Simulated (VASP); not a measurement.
# TePb2Se (an interface model) in VASP: single point with PBE

Aim: the single point of TePb2Se (an interface model) with PBE.

Program: VASP 6.6.1. These are calculated values, not measurements. Logs are shortened: lines on timing, memory, paths and dates and some standing lists are left out, and cuts for length are marked.

### Step 1. The cell of the first run

The cell holds layers of an interface, 16 atoms: a = 4.397 Å, b = 4.397 Å, c = 25.522 Å, α = 90.00°, β = 90.00°, γ = 90.00°.

### Step 2. Single point, PBE

Input file INCAR:

```
SYSTEM = TePb2Se
PREC = Accurate
ENCUT = 400
EDIFF = 1E-6
ISMEAR = 0
SIGMA = 0.03
LREAL = .False.
LASPH = .True.
NELM = 120
ALGO = Normal
ISIF = 2
LWAVE = .False.
LCHARG = .False.
GGA = PE
NBANDS = 94
GGA_COMPAT = .False.
```

Input file KPOINTS:

```
Automatic mesh
0
Gamma
  6 6 1
  0 0 0
```

Input file POSCAR:

```
TePb2Se
1.0
    4.3966435179      0.0000000000      0.0000000000
    0.0000000000      4.3966435179      0.0000000000
    0.0000000000      0.0000000000     25.5220648931
Pb Se Te
8 4 4
Direct
    0.0000000000      0.0000000000      0.0011782282
    0.5000000000      0.5000000000      0.1223575620
    0.0000000000      1.0000000000      0.2430787527
    0.5000000000      0.5000000000      0.3642580866
    0.0000000000      1.0000000000      0.4846938861
    0.5000000000      0.5000000000      0.6227316107
    0.0000000000      1.0000000000      0.7427047041
    0.5000000000      0.5000000000      0.8807424287
    0.5000000000      0.5000000000      0.0012235311
    0.0000000000      1.0000000000      0.1220944191
    0.5000000000      0.5000000000      0.2433418956
    0.0000000000      1.0000000000      0.3642127836
    0.5000000000      0.5000000000      0.4926477185
    0.0000000000      1.0000000000      0.6149606805
    0.5000000000      0.5000000000      0.7504756343
    0.0000000000      1.0000000000      0.8727885962
```

Potentials or basis: VASP PAW PBE potentials, release 64 (Pb_d, Se, Te).

Started as:

```bash
$ cat potpaw_PBE.64/Pb_d/POTCAR potpaw_PBE.64/Se/POTCAR potpaw_PBE.64/Te/POTCAR > POTCAR
$ mpirun -np 1 vasp_std > vasp.out
```

OUTCAR:

```text
SYSTEM = TePb2Se
   PREC = Accurate
   ENCUT = 400
   EDIFF = 1E-6
   ISMEAR = 0
   LREAL = .False.
   LASPH = .True.
   NELM = 120
   ISIF = 2
   GGA = PE

 ion  position               nearest neighbor table
   1  0.000  0.000  0.001-  10 3.09   9 3.11   9 3.11   9 3.11   9 3.11  16 3.28
   2  0.500  0.500  0.122-  11 3.09   9 3.09  10 3.11  10 3.11  10 3.11  10 3.11
   3  0.000  0.000  0.243-  10 3.09  12 3.09  11 3.11  11 3.11  11 3.11  11 3.11
   4  0.500  0.500  0.364-  11 3.09  12 3.11  12 3.11  12 3.11  12 3.11  13 3.28
   5  0.000  0.000  0.485-  12 3.07  13 3.12  13 3.12  13 3.12  13 3.12  14 3.32
   6  0.500  0.500  0.623-  14 3.12  14 3.12  14 3.12  14 3.12  15 3.26  13 3.32
[... 8 lines left out ...]
  15  0.500  0.500  0.750-   7 3.12   7 3.12   7 3.12   7 3.12   6 3.26   8 3.32
  16  0.000  0.000  0.873-   8 3.12   8 3.12   8 3.12   8 3.12   1 3.28   7 3.32

  LATTYP: Found a simple tetragonal cell.
 ALAT       =     4.3966435179
 C/A-ratio  =     5.8048974835

  Lattice vectors:

 A1 = (   4.3966435179,   0.0000000000,   0.0000000000)
 A2 = (   0.0000000000,   4.3966435179,   0.0000000000)
 A3 = (   0.0000000000,   0.0000000000,  25.5220648931)

Analysis of symmetry for initial positions (statically):
=====================================================================
 Subroutine PRICEL returns:
 Original cell was already a primitive cell.

 Routine SETGRP: Setting up the symmetry group for a
 simple tetragonal supercell.

 Subroutine GETGRP returns: Found 16 space group operations
 (whereof  8 operations were pure point group operations)
 out of a pool of 16 trial point group operations.

The static configuration has the point symmetry C_4v.
 The point group associated with its full space group is D_4h.

Analysis of symmetry for dynamics (positions and initial velocities):
=====================================================================
 Subroutine PRICEL returns:
 Original cell was already a primitive cell.

 Routine SETGRP: Setting up the symmetry group for a
 simple tetragonal supercell.

 Subroutine GETGRP returns: Found 16 space group operations
 (whereof  8 operations were pure point group operations)
 out of a pool of 16 trial point group operations.

The dynamic configuration has the point symmetry C_4v.
 The point group associated with its full space group is D_4h.

 Subroutine INISYM returns: Found 16 space group operations
 (whereof  8 operations are pure point group operations),
 and found     1 'primitive' translations

----------------------------------------------------------------------------------------

                                     Primitive cell

  volume of cell :     493.3536

  direct lattice vectors                    reciprocal lattice vectors
     4.396643518  0.000000000  0.000000000     0.227446232  0.000000000  0.000000000
     0.000000000  4.396643518  0.000000000     0.000000000  0.227446232  0.000000000
     0.000000000  0.000000000 25.522064893     0.000000000  0.000000000  0.039181783

  length of vectors
     4.396643518  4.396643518 25.522064893     0.227446232  0.227446232  0.039181783

  position of ions in fractional coordinates (direct lattice)
     0.000000000  0.000000000  0.001178228
     0.500000000  0.500000000  0.122357562
     0.000000000  0.000000000  0.243078753
     0.500000000  0.500000000  0.364258087
     0.000000000  0.000000000  0.484693886
     0.500000000  0.500000000  0.622731611
[... 8 lines left out ...]
     0.500000000  0.500000000  0.750475634
     0.000000000  0.000000000  0.872788596

  ion indices of the primitive-cell ions
   primitive index   ion index
                 1           1
                 2           2
                 3           3
                 4           4
                 5           5
                 6           6
[... 8 lines left out ...]
                15          15
                16          16

----------------------------------------------------------------------------------------

 KPOINTS: Automatic mesh

Automatic generation of k-mesh.
 Grid dimensions read from file:
 generate k-points for:    6    6    1

 Generating k-lattice:

  Cartesian coordinates                     Fractional coordinates (reciprocal lattice)
     0.037907705  0.000000000  0.000000000     0.166666667  0.000000000  0.000000000
     0.000000000  0.037907705  0.000000000     0.000000000  0.166666667  0.000000000
     0.000000000  0.000000000  0.039181783     0.000000000  0.000000000  1.000000000

  Length of vectors
     0.037907705  0.037907705  0.039181783

  Shift w.r.t. Gamma in fractional coordinates (k-lattice)
     0.000000000  0.000000000  0.000000000

 Subroutine IBZKPT returns following result:
 ===========================================

 Found     10 irreducible k-points:

 Following reciprocal coordinates:
            Coordinates               Weight
  0.000000  0.000000  0.000000      1.000000
  0.166667  0.000000  0.000000      4.000000
  0.333333  0.000000  0.000000      4.000000
  0.500000  0.000000  0.000000      2.000000
  0.166667  0.166667  0.000000      4.000000
  0.333333  0.166667  0.000000      8.000000
  0.500000  0.166667  0.000000      4.000000
  0.333333  0.333333  0.000000      4.000000
  0.500000  0.333333  0.000000      4.000000
  0.500000  0.500000  0.000000      1.000000
   k-points           NKPTS =     10   k-points in BZ     NKDIM =     10   number of bands    NBANDS=     94
   number of dos      NEDOS =    301   number of ions     NIONS =     16
   total plane-waves  NPLWV = 151200
   dimension x,y,z NGX =    30 NGY =   30 NGZ =  168
   dimension x,y,z NGXF=    60 NGYF=   60 NGZF=  336
   ions per type =               8   4   4
   NGX,Y,Z   is equivalent  to a cutoff of  11.34, 11.34, 10.94 a.u.
   NGXF,Y,Z  is equivalent  to a cutoff of  22.69, 22.69, 21.89 a.u.
 SYSTEM =  TePb2Se
   PREC   = accura    normal or accurate (medium, high low for compatibility)
   ISTART =      0    job   : 0-new  1-cont  2-samecut
   ICHARG =      2    charge: 1-file 2-atom 10-const
   ISPIN  =      1    spin polarized calculation?
   LNONCOLLINEAR =      F non collinear calculations
   LSORBIT =      F    spin-orbit coupling
   LASPH  =      T    aspherical Exc in radial PAW
   ENCUT  =  400.0 eV  29.40 Ry    5.42 a.u.   7.17  7.17 41.62*2*pi/ulx,y,z
   NELM   =    120;   NELMIN=  2; NELMDL= -5     # of ELM steps
   EDIFF  = 0.1E-05   stopping-criterion for ELM
   LREAL  =      F    real-space projection
   EDIFFG = 0.1E-04   stopping-criterion for IOM
   NSW    =      0    number of steps for IOM
   IBRION =     -1    ionic relax: 0-MD 1-quasi-New 2-CG
   NFREE  =      0    steps in history (QN), initial steepest desc. (CG)
   ISIF   =      2    stress and relaxation
   ISYM   =      2    0-nonsym 1-usesym 2-fastsym
   POTIM  = 0.5000    time-step for ionic-motion
   TEBEG  =    0.0;   TEEND  =   0.0 temperature during run
   PSTRESS=    0.0 pullay stress
   NELECT =     160.0000    total number of electrons
   NUPDOWN=      -1.0000    fix difference up-down
   EMIN   =  10.00;   EMAX   =-10.00  energy-range for DOS
   EFERMI =   0.00;   METHOD = LEGACY
   ISMEAR =     0;   SIGMA  =   0.03  broadening in eV -4-tet -1-fermi 0-gaus
   EFERMI_NEDOS =   21; number of points for ismear=-14 and -15
   IALGO  =     38    algorithm
   IMIX   =      4    mixing-type and parameters
     AMIX     =   0.40;   BMIX     =  1.00
     AMIX_MAG =   1.60;   BMIX_MAG =  1.00
  volume/ion in A,a.u.               =      30.83       208.08
  Fermi-wavevector in a.u.,A,eV,Ry     =   1.124766  2.125499 17.212701  1.265098
  Thomas-Fermi vector in A             =   2.261439
   LORBIT       =      0    0 simple, 1 ext, 2 COOP (PROOUT), +10 PAW based schemes
   GGA     = PE    functional components
   LHFCALC =     F    Hartree Fock is set to
   AEXX    =    0.0000 exact exchange contribution
   IVDW    =     0    specifies the selected vdW correction
   LEPSILON=     F    determine dielectric tensor
   LRPA    =     F    only Hartree local field effects (RPA)
 non-spin polarized calculation
 Gauss-broadening in eV      SIGMA  =   0.03
  energy-cutoff  :      400.00
  volume of cell :      493.35
 maximum number of plane-waves:      9036
 NGX is ok and might be reduce to    30
   NGX = 15   NGY = 15   NGZ = 83

 number of electron     159.9999946 magnetization

 Free energy of the ion-electron system (eV)
  ---------------------------------------------------
  ext. energy  EPLUGINS =         0.00000000
  ---------------------------------------------------
  free energy    TOTEN  =       -62.17243752 eV

  energy without entropy =      -62.17243752  energy(sigma->0) =      -62.17243752

 E-fermi :   5.7556     XC(G=0):  -9.4591

 val. band max:        5.6251106744   @ k =   0.5000   0.0000   0.0000
 cond. band min:       5.8894870420   @ k =   0.5000   0.0000   0.0000
 fundamental gap:      0.2643763676
 Fermi energy:         5.7556216238

 k-point     1 :       0.0000    0.0000    0.0000
  band No.  band energies     occupation
      1     -11.4923      2.00000
      2     -11.4560      2.00000
      3     -11.4246      2.00000
      4     -11.4229      2.00000
      5     -11.4176      2.00000
      6     -11.4084      2.00000
[... 84 lines left out ...]
     91       9.8681      0.00000
     92       9.8815      0.00000

 k-point     2 :       0.1667    0.0000    0.0000
  band No.  band energies     occupation
      1     -11.4806      2.00000
      2     -11.4475      2.00000
      3     -11.4198      2.00000
      4     -11.4182      2.00000
      5     -11.4131      2.00000
      6     -11.4097      2.00000
[... 84 lines left out ...]
     91       9.1062      0.00000
     92       9.1337      0.00000

 k-point     3 :       0.3333    0.0000    0.0000
  band No.  band energies     occupation
      1     -11.4548      2.00000
      2     -11.4320      2.00000
      3     -11.4194      2.00000
      4     -11.4172      2.00000
      5     -11.4166      2.00000
      6     -11.4150      2.00000
[... 84 lines left out ...]
     91       7.8176      0.00000
     92       7.8619      0.00000

 k-point     4 :       0.5000    0.0000    0.0000
  band No.  band energies     occupation
      1     -11.4318      2.00000
      2     -11.4318      2.00000
      3     -11.4231      2.00000
      4     -11.4231      2.00000
      5     -11.4186      2.00000
      6     -11.4186      2.00000
[... 84 lines left out ...]
     91       7.1978      0.00000
     92       7.1979      0.00000

 k-point     5 :       0.1667    0.1667    0.0000
  band No.  band energies     occupation
      1     -11.4733      2.00000
      2     -11.4421      2.00000
      3     -11.4185      2.00000
      4     -11.4162      2.00000
      5     -11.4130      2.00000
      6     -11.4108      2.00000
[... 84 lines left out ...]
     91       8.0894      0.00000
     92       8.4431      0.00000

 k-point     6 :       0.3333    0.1667    0.0000
  band No.  band energies     occupation
      1     -11.4602      2.00000
      2     -11.4370      2.00000
      3     -11.4341      2.00000
      4     -11.4249      2.00000
      5     -11.4125      2.00000
      6     -11.4102      2.00000
[... 84 lines left out ...]
     91       8.2258      0.00000
     92       8.2291      0.00000

 k-point     7 :       0.5000    0.1667    0.0000
  band No.  band energies     occupation
      1     -11.4499      2.00000
      2     -11.4499      2.00000
      3     -11.4334      2.00000
      4     -11.4334      2.00000
      5     -11.4120      2.00000
      6     -11.4120      2.00000
[... 84 lines left out ...]
     91       8.4645      0.00000
     92       8.4650      0.00000

 k-point     8 :       0.3333    0.3333    0.0000
  band No.  band energies     occupation
      1     -11.4760      2.00000
      2     -11.4647      2.00000
      3     -11.4522      2.00000
      4     -11.4473      2.00000
      5     -11.4156      2.00000
      6     -11.4075      2.00000
[... 84 lines left out ...]
     91       9.1142      0.00000
     92       9.1218      0.00000

 k-point     9 :       0.5000    0.3333    0.0000
  band No.  band energies     occupation
      1     -11.4817      2.00000
      2     -11.4817      2.00000
      3     -11.4608      2.00000
      4     -11.4608      2.00000
      5     -11.4151      2.00000
      6     -11.4151      2.00000
[... 84 lines left out ...]
     91       9.5511      0.00000
     92       9.5511      0.00000

 k-point    10 :       0.5000    0.5000    0.0000
  band No.  band energies     occupation
      1     -11.4968      2.00000
      2     -11.4967      2.00000
      3     -11.4751      2.00000
      4     -11.4751      2.00000
      5     -11.4188      2.00000
      6     -11.4188      2.00000
[... 84 lines left out ...]
     91       9.5158      0.00000
     92       9.5158      0.00000
 [bands above 92 left out]

------------------------ aborting loop because EDIFF is reached ----------------------------------------

  FORCE on cell =-STRESS in cart. coord.  units (eV):
  Direction    XX          YY          ZZ          XY          YZ          ZX
  --------------------------------------------------------------------------------------
  -------------------------------------------------------------------------------------
  Total       12.7133517     12.7133517      2.5333310      0.0000000      0.0000000     -0.0000000
  in kB       41.2869048     41.2869048      8.2270512      0.0000000      0.0000000     -0.0000000
  external PRESSURE =      30.2669536 kB  Pullay stress =       0.0000000 kB

 VOLUME and BASIS-vectors are now :
 -----------------------------------------------------------------------------
  energy-cutoff  :      400.00
  volume of cell :      493.35
      direct lattice vectors                 reciprocal lattice vectors
     4.396643518  0.000000000  0.000000000     0.227446232  0.000000000  0.000000000
     0.000000000  4.396643518  0.000000000     0.000000000  0.227446232  0.000000000
     0.000000000  0.000000000 25.522064893     0.000000000  0.000000000  0.039181783

 POSITION                                       TOTAL-FORCE (eV/Angst)
 -----------------------------------------------------------------------------------
      0.00000      0.00000      0.03007        -0.000000     -0.000000      0.000711
      2.19832      2.19832      3.12282        -0.000000     -0.000000     -0.000654
      0.00000      0.00000      6.20387        -0.000000      0.000000      0.000654
      2.19832      2.19832      9.29662         0.000000      0.000000     -0.000711
      0.00000      0.00000     12.37039        -0.000000     -0.000000      0.000278
      2.19832      2.19832     15.89340        -0.000000     -0.000000      0.001767
[... 8 lines left out ...]
      2.19832      2.19832     19.15369        -0.000000      0.000000     -0.002458
      0.00000      0.00000     22.27537        -0.000000     -0.000000     -0.000708
 -----------------------------------------------------------------------------------
    total drift:                                0.000000      0.000000      0.000047

  FREE ENERGIE OF THE ION-ELECTRON SYSTEM (eV)
  ---------------------------------------------------
  free  energy   TOTEN  =       -62.1724375153 eV

  energy  without entropy=      -62.1724375153  energy(sigma->0) =      -62.17243752
```

Run time: 11 min. Hardware: 1 thread of Intel Xeon 8259CL, shared host; peak memory 0.52 GiB.

What came out:

* Free energy: -62.1724 eV
* Pressure: 3.0 GPa
* Band gap on the k mesh: 0.26 eV

Forces on the atoms (eV/Å):
```
Pb   0.000  0.000  0.001
Pb   0.000  0.000 -0.001
Pb   0.000  0.000  0.001
Pb   0.000  0.000 -0.001
Pb   0.000  0.000  0.000
Pb   0.000  0.000  0.002
Pb   0.000  0.000 -0.002
Pb   0.000  0.000  0.000
Se   0.000  0.000  0.002
Se   0.000  0.000  0.000
Se   0.000  0.000  0.000
Se   0.000  0.000 -0.002
Te   0.000  0.000  0.001
Te   0.000  0.000  0.002
Te   0.000  0.000 -0.002
Te   0.000  0.000 -0.001
```

Stress tensor (GPa, compression positive):
```
4.13 0.00 0.00
0.00 4.13 0.00
0.00 0.00 0.82
```

Caveat: spin-orbit coupling is left out, which moves the levels of the heavy elements.
